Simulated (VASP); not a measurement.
# BaTiO3 (P4/mmm) in VASP: notebook

The runs below take BaTiO3 through single point, with PBEsol.

Everything below comes from runs of VASP 6.6.1. Logs are shortened: lines on timing, memory, paths and dates and some standing lists are left out, and cuts for length are marked.

## 1. The cell of the first run

Symmetry: P4/mmm, No. 123, tetragonal system. Conventional cell: a = 3.941 Å, b = 3.941 Å, c = 4.089 Å, α = 90.00°, β = 90.00°, γ = 90.00°. Within 3.7 Å of Ba (site symmetry 4/mmm) lie 12 O at 2.79 to 2.84 Å and 8 Ti at 3.46 Å. Ti (site symmetry 4/mmm) has 6 O at 1.97 to 2.04 Å within 2.6 Å. Within 2.9 Å of O (site symmetry 4/mmm) lie 2 Ti at 2.04 Å and 4 Ba at 2.79 Å and 8 O at 2.84 Å. Within 2.6 Å of O (site symmetry mmm) lie 2 Ti at 1.97 Å.

## 2. Single point, PBEsol (uniaxial strain along a: +3.0 %, then relaxed in part)

File INCAR:

```
ALGO = Normal
EDIFF = 1E-6
ENCUT = 1340
GGA = PS
GGA_COMPAT = False
ISIF = 2
ISMEAR = 0
LASPH = True
LCHARG = False
LREAL = False
LWAVE = False
NBANDS = 28
NELM = 120
PREC = Accurate
SIGMA = 0.02
```

File KPOINTS:

```
k-points
0
Gamma
  8 8 8
```

File POSCAR:

```
BaTiO3
1.0
    4.0889654123      0.0000000000      0.0000000000
    0.0000000000      3.9410376295      0.0000000000
    0.0000000000      0.0000000000      3.9410376295
Ba Ti O
1 1 3
Direct
    0.5000000000      0.5000000000      0.5000000000
    0.0000000000      0.0000000000      0.0000000000
    0.5000000000      0.0000000000      0.0000000000
    0.0000000000      0.5000000000      0.0000000000
    0.0000000000      0.0000000000      0.5000000000
```

Potentials or basis: VASP PAW PBE potentials, release 64 (Ba_sv, Ti_sv, O_h).

Launch:

```sh
> cat potpaw_PBE.64/Ba_sv/POTCAR potpaw_PBE.64/Ti_sv/POTCAR potpaw_PBE.64/O_h/POTCAR > POTCAR
> mpirun -np 1 vasp_std > vasp.out
```

OUTCAR:

```text
EDIFF = 1E-6
   ENCUT = 1340
   GGA = PS
   ISIF = 2
   ISMEAR = 0
   LASPH = True
   LREAL = False
   NELM = 120
   PREC = Accurate

 ion  position               nearest neighbor table
   1  0.500  0.500  0.500-   3 2.79   3 2.79   3 2.79   3 2.79   4 2.84   5 2.84   5 2.84   4 2.84
                             4 2.84   5 2.84   4 2.84   5 2.84   2 3.46   2 3.46   2 3.46   2 3.46
   2  0.000  0.000  0.000-   4 1.97   5 1.97   5 1.97   4 1.97   3 2.04   3 2.04   1 3.46   1 3.46
                             1 3.46   1 3.46   1 3.46   1 3.46   1 3.46   1 3.46
   3  0.500  0.000  0.000-   2 2.04   2 2.04   1 2.79   1 2.79   1 2.79   1 2.79
   4  0.000  0.500  0.000-   2 1.97   2 1.97   1 2.84   1 2.84   1 2.84   1 2.84
   5  0.000  0.000  0.500-   2 1.97   2 1.97   1 2.84   1 2.84   1 2.84   1 2.84

  LATTYP: Found a simple tetragonal cell.
 ALAT       =     3.9410376295
 C/A-ratio  =     1.0375352373

  Lattice vectors:

 A1 = (   0.0000000000,   3.9410376295,   0.0000000000)
 A2 = (   0.0000000000,   0.0000000000,   3.9410376295)
 A3 = (   4.0889654123,   0.0000000000,   0.0000000000)

Analysis of symmetry for initial positions (statically):
=====================================================================
 Subroutine PRICEL returns:
 Original cell was already a primitive cell.

 Routine SETGRP: Setting up the symmetry group for a
 simple tetragonal supercell.

 Subroutine GETGRP returns: Found 16 space group operations
 (whereof 16 operations were pure point group operations)
 out of a pool of 16 trial point group operations.

The static configuration has the point symmetry D_4h.

Analysis of symmetry for dynamics (positions and initial velocities):
=====================================================================
 Subroutine PRICEL returns:
 Original cell was already a primitive cell.

 Routine SETGRP: Setting up the symmetry group for a
 simple tetragonal supercell.

 Subroutine GETGRP returns: Found 16 space group operations
 (whereof 16 operations were pure point group operations)
 out of a pool of 16 trial point group operations.

The dynamic configuration has the point symmetry D_4h.

 Subroutine INISYM returns: Found 16 space group operations
 (whereof 16 operations are pure point group operations),
 and found     1 'primitive' translations

----------------------------------------------------------------------------------------

                                     Primitive cell

[... 97 lines left out ...]
   LREAL  =      F    real-space projection
   EDIFFG = 0.1E-04   stopping-criterion for IOM
   NSW    =      0    number of steps for IOM
   IBRION =     -1    ionic relax: 0-MD 1-quasi-New 2-CG
   NFREE  =      0    steps in history (QN), initial steepest desc. (CG)
   ISIF   =      2    stress and relaxation
   ISYM   =      2    0-nonsym 1-usesym 2-fastsym
   POTIM  = 0.5000    time-step for ionic-motion
   TEBEG  =    0.0;   TEEND  =   0.0 temperature during run
   PSTRESS=    0.0 pullay stress
   NELECT =      40.0000    total number of electrons
   NUPDOWN=      -1.0000    fix difference up-down
   EMIN   =  10.00;   EMAX   =-10.00  energy-range for DOS
   EFERMI =   0.00;   METHOD = LEGACY
   ISMEAR =     0;   SIGMA  =   0.02  broadening in eV -4-tet -1-fermi 0-gaus
   EFERMI_NEDOS =   21; number of points for ismear=-14 and -15
   IALGO  =     38    algorithm
   IMIX   =      4    mixing-type and parameters
     AMIX     =   0.40;   BMIX     =  1.00
     AMIX_MAG =   1.60;   BMIX_MAG =  1.00
  volume/ion in A,a.u.               =      12.70        85.72
  Fermi-wavevector in a.u.,A,eV,Ry     =   1.403298  2.651849 26.793215  1.969246
  Thomas-Fermi vector in A             =   2.525974
   LORBIT       =      0    0 simple, 1 ext, 2 COOP (PROOUT), +10 PAW based schemes
   GGA     = PS    functional components
   LHFCALC =     F    Hartree Fock is set to
   AEXX    =    0.0000 exact exchange contribution
   IVDW    =     0    specifies the selected vdW correction
   LEPSILON=     F    determine dielectric tensor
   LRPA    =     F    only Hartree local field effects (RPA)
 non-spin polarized calculation
 Gauss-broadening in eV      SIGMA  =   0.02
  energy-cutoff  :     1340.00
  volume of cell :       63.51
 maximum number of plane-waves:      7160
 NGX is ok and might be reduce to    50

 number of electron      40.0000004 magnetization

 Free energy of the ion-electron system (eV)
  ---------------------------------------------------
  ext. energy  EPLUGINS =         0.00000000
  ---------------------------------------------------
  free energy    TOTEN  =       -41.96949720 eV

  energy without entropy =      -41.96949720  energy(sigma->0) =      -41.96949720

 E-fermi :   4.2595     XC(G=0): -11.5717

 val. band max:        4.1809447836   @ k =   0.5000   0.5000   0.5000
 cond. band min:       5.8255472476   @ k =   0.0000   0.0000   0.0000
 fundamental gap:      1.6446024640
 Fermi energy:         4.2594519287

 k-point     1 :       0.0000    0.0000    0.0000
  band No.  band energies     occupation
      1     -52.1994      2.00000
      2     -28.5357      2.00000
      3     -28.5357      2.00000
      4     -28.5194      2.00000
      5     -20.6103      2.00000
      6     -12.7448      2.00000
[... 733 lines left out ...]
     27      12.1226      0.00000
     28      13.7260      0.00000

 [... further k-points ...]

------------------------ aborting loop because EDIFF is reached ----------------------------------------

  FORCE on cell =-STRESS in cart. coord.  units (eV):
  Direction    XX          YY          ZZ          XY          YZ          ZX
  --------------------------------------------------------------------------------------
  -------------------------------------------------------------------------------------
  Total       -2.0795811      0.7286144      0.7286144      0.0000000      0.0000000      0.0000000
  in kB      -52.4628463     18.3811933     18.3811933      0.0000000      0.0000000      0.0000000
  external PRESSURE =      -5.2334865 kB  Pullay stress =       0.0000000 kB

 VOLUME and BASIS-vectors are now :
 -----------------------------------------------------------------------------
  energy-cutoff  :     1340.00
  volume of cell :       63.51
      direct lattice vectors                 reciprocal lattice vectors
     4.088965412  0.000000000  0.000000000     0.244560640  0.000000000  0.000000000
     0.000000000  3.941037629  0.000000000     0.000000000  0.253740282  0.000000000
     0.000000000  0.000000000  3.941037629     0.000000000  0.000000000  0.253740282

 POSITION                                       TOTAL-FORCE (eV/Angst)
 -----------------------------------------------------------------------------------
      2.04448      1.97052      1.97052         0.000000      0.000000      0.000000
      0.00000      0.00000      0.00000         0.000000      0.000000      0.000000
      2.04448      0.00000      0.00000         0.000000      0.000000      0.000000
      0.00000      1.97052      0.00000         0.000000      0.000000      0.000000
      0.00000      0.00000      1.97052         0.000000      0.000000      0.000000
 -----------------------------------------------------------------------------------
    total drift:                                0.000000      0.000000     -0.000000

  FREE ENERGIE OF THE ION-ELECTRON SYSTEM (eV)
  ---------------------------------------------------
  free  energy   TOTEN  =       -41.9694971970 eV

  energy  without entropy=      -41.9694971970  energy(sigma->0) =      -41.96949720
```

stdout:

```text
POSCAR found type information on POSCAR BaTiO
 POSCAR found :  3 types and       5 ions
 scaLAPACK will be used
 -----------------------------------------------------------------------------
|                                                                             |
|                                                                             |
|     You enforced a specific xc type in the INCAR file but a different       |
|     I HOPE YOU KNOW WHAT YOU ARE DOING!                                     |
|                                                                             |
 -----------------------------------------------------------------------------

 LDA part: xc-table for (Slater+PW92), standard interpolation
 POSCAR, INCAR and KPOINTS ok, starting setup
 FFT: planning ... GRIDC
 FFT: planning ... GRID_SOFT
 FFT: planning ... GRID
 WAVECAR not read
 entering main loop
```

It took 6.6 min on 1 thread of Intel Xeon Platinum 8559C (Emerald Rapids), shared host; peak memory 0.72 GiB.

What came out:

| Property | Result |
| --- | --- |
| Free energy | -41.9695 eV |
| Pressure | -0.5 GPa |
| Band gap on the k mesh | 1.64 eV (least direct gap 1.81 eV) |

Stress tensor (GPa, compression positive):
```
-5.25  0.00  0.00
 0.00  1.84  0.00
 0.00  0.00  1.84
```

Caveat: the cell differs from its parent crystal (uniaxial strain along a: +3.0 %, then relaxed in part); the stress differs along the axes, from -5 to 2 GPa; the PAW data sets were made with another functional, which shifts forces and pressure a little; spin-orbit coupling is left out, which moves the levels of the heavy elements. A k mesh can miss the band edges.

## 3. Single point, PBEsol (strain along c alone, the other axes held: -3.0 %)

File INCAR:

```
PREC = Accurate
ENCUT = 520
EDIFF = 1E-6
ISMEAR = 0
SIGMA = 0.02
LREAL = F
LASPH = T
NELM = 100
ALGO = Normal
ISIF = 2
LWAVE = F
LCHARG = F
GGA = PS
NBANDS = 28
```

File KPOINTS:

```
Automatic mesh
0
Gamma
  8 8 8
```

Changes to POSCAR since step 2:

```diff
@@ -2,5 +2,5 @@
 1.0
-    4.0889654123      0.0000000000      0.0000000000
-    0.0000000000      3.9410376295      0.0000000000
-    0.0000000000      0.0000000000      3.9410376295
+    3.9698693310      0.0000000000      0.0000000000
+    0.0000000000      3.9698693310      0.0000000000
+    0.0000000000      0.0000000000      3.8507732510
 Ba Ti O
```

Potentials or basis: VASP PAW PBE potentials, release 64 (Ba_sv, Ti_sv, O).

Launch:

```sh
> cat potpaw_PBE.64/Ba_sv/POTCAR potpaw_PBE.64/Ti_sv/POTCAR potpaw_PBE.64/O/POTCAR > POTCAR
> mpirun -np 1 vasp_std > vasp.out
```

Wall time 56 s (1 thread of Intel Xeon 6975P-C (Granite Rapids), shared host); peak memory 0.26 GiB.

Results (log left out):

* Free energy: -41.8870 eV
* Pressure: 8.3 GPa
* Band gap on the k mesh: 1.73 eV (least direct gap 1.81 eV)

Stress tensor (GPa, compression positive):
```
 5.75  0.00  0.00
 0.00  5.75  0.00
 0.00  0.00 13.55
```

Levels at points of the mesh, in eV from the valence-band top:
```
           k point  band 18  band 19  band 20  band 21  band 22  band 23
(0.00, 0.00, 0.00)    -0.13    -0.13    -0.09     1.73     1.79     1.79
(0.50, 0.00, 0.00)    -1.83    -0.74    -0.72     1.97     3.64     3.65
(0.50, 0.50, 0.00)    -1.06    -1.06    -0.21     3.66     3.66     4.06
(0.00, 0.00, 0.50)    -2.03    -0.78    -0.78     1.95     3.93     3.93
(0.50, 0.00, 0.50)    -0.79    -0.78    -0.11     3.66     3.94     4.26
(0.50, 0.50, 0.50)    -0.08     0.00     0.00     4.39     4.56     4.56
```

Caveat: the cell differs from its parent crystal (strain along c alone, the other axes held: -3.0 %); the stress differs along the axes, from 6 to 14 GPa; the PAW data sets were made with another functional, which shifts forces and pressure a little; spin-orbit coupling is left out, which moves the levels of the heavy elements. A k mesh can miss the band edges.
